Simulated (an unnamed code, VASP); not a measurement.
## Al3Ni2Pd: VASP beside the unnamed code

```
CELL_PARAMETERS angstrom
4.18425 0.00000 0.00000
-2.09212 3.62367 0.00000
0.00000 0.00000 5.14635
ATOMIC_POSITIONS crystal
Al 0.33333 0.66667 0.18276
Al 0.66667 0.33333 0.81724
Al 0.00000 0.00000 0.50000
Ni 0.33333 0.66667 0.66607
Ni 0.66667 0.33333 0.33393
Pd 0.00000 0.00000 0.00000
```

Alike in both runs: task relaxation of cell and atoms; functional PBE; k mesh 12 × 12 × 8; occupations gaussian, width 0.1 eV; no spin polarisation.

|  | VASP | unnamed code |
| --- | --- | --- |
| version | VASP 6.6.1 | unnamed code |
| potentials or method | VASP PAW PBE potentials, release 64 (Al, Ni, Pd), cutoff 600 eV | scalar-relativistic, plane waves, PAW |
| valence electrons in the cell | 39 | 63 |

|  | VASP | unnamed code | unnamed code less VASP |
| --- | --- | --- | --- |
| gap on the k mesh at the Fermi level, each at its own relaxed structure (eV) | none | none | - |
| relaxed volume (Å³/atom) | 12.99 | 12.99 | +0.001 |
| relaxed cell length with the largest relative difference (Å) | 5.148 | 5.149 | +0.0009 |

A gap of «none» marks a metal or a gap that the smearing closes. VASP's potentials hold 39 valence electrons a cell and the unnamed code's 63, so a difference there can come from the potentials and not from the codes.

Time and hardware:

- unnamed code: 103 s of wall time on 1 thread of an Intel Xeon Platinum 8175M (Skylake/Cascade Lake), started by `dft run input.yaml --threads 1 --pin off --max-ram 2560MiB --backend cpu --events-out ev --progress --plain --runs-dir out`.

Each time is that of a single run on a host shared with other jobs, which can slow it. The unnamed code's time covers its whole relaxation, of 4 steps. The unnamed code was a development build.
